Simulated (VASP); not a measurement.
A run of VASP 6.6.1 is set up as follows.

File INCAR:

```
PREC = Accurate
ENCUT = 600
EDIFF = 1E-6
ISMEAR = 0
SIGMA = 0.01
LREAL = F
LASPH = T
NELM = 120
ALGO = Normal
ISIF = 2
LWAVE = F
LCHARG = T
GGA = PS
LELF = T
LVHAR = T
NBANDS = 11
GGA_COMPAT = F
```

The input KPOINTS:

```
regular mesh
0
Gamma
  6 6 6
```

The input POSCAR:

```
BeTe
1.0
    0.0397872824      2.8002964976      2.8002964976
    2.8002964976      0.0397872824      2.8002964976
    2.8002964976      2.8002964976      0.0397872824
Be Te
1 1
Direct
    0.0009587018      0.0009587018      0.0009587018
    0.2490412982      0.2490412982      0.2490412982
```

Potentials or basis: VASP PAW PBE potentials, release 64 (Be, Te).

Run with:

```bash
$ cat potpaw_PBE.64/Be/POTCAR potpaw_PBE.64/Te/POTCAR > POTCAR
$ mpirun -np 1 vasp_std > vasp.out
```

**Question.** What does it give for the band gap on the k mesh?

**Answer.** 1.68 eV (least direct gap 3.30 eV).

**Question.** Predict the pressure.

**Answer.** 1.8 GPa.

Stress tensor (GPa, compression positive):
```
 1.84 -0.76 -0.76
-0.76  1.84 -0.76
-0.76 -0.76  1.84
```

Caveat: the PAW data sets were made with another functional, which shifts forces and pressure a little; spin-orbit coupling is left out, which moves the levels of the heavy elements. A k mesh can miss the band edges.

The PBEsol single point behind this (2 atoms in its input) took 5.9 s on one MPI rank of Intel Xeon 6975P-C (Granite Rapids). The host was shared, so the time is rough.
